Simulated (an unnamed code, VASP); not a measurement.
**AuI3 in VASP and in the unnamed code**

```
Au I
1.0
     5.76788    0.00000    0.00000
     0.00000    5.76788    0.00000
     0.00000    0.00000    5.76788
Au I
1 3
Cartesian
  0.0000 0.0000 0.0000
  2.8839 0.0000 0.0000
  0.0000 0.0000 2.8839
  0.0000 2.8839 0.0000
```

Alike in both runs: task single point; functional PBE; k mesh 6 × 6 × 6; occupations gaussian, width 0.05 eV; no spin polarisation.

```csv
,VASP,unnamed code
version,VASP 6.6.1,unnamed code
potentials or method,"VASP PAW PBE potentials, release 64 (Au, I)","scalar-relativistic, plane waves, PAW"
plane-wave cutoff (eV),520,420
valence electrons in the cell,32,70
```

```csv
,VASP,unnamed code,unnamed code less VASP
gap on the k mesh at the Fermi level (eV),none,none,-
pressure (GPa),-1.0,-1.0,+0.07
```

A gap of «none» marks a metal or a gap that the smearing closes. With one functional, cell and mesh, what is left measures potentials, basis and numerics. VASP's potentials hold 32 valence electrons a cell and the unnamed code's 70, so a difference there can come from the potentials and not from the codes. The unnamed code's warnings: xc potential rough in thin density.

Spin-orbit coupling is off throughout.

How long it took:

- unnamed code: 4.5 s of wall time on 2 threads of an Arm Neoverse V2, started by `dft run input.yaml --threads 2 --pin off --max-ram 2662MiB --backend cpu --events-out ev --progress --plain --runs-dir out`.

Each time is that of a single run on a shared host, so it is rough. A run may also have computed things that aren't shown. The unnamed code was a development build. These times show the scale of the cost.
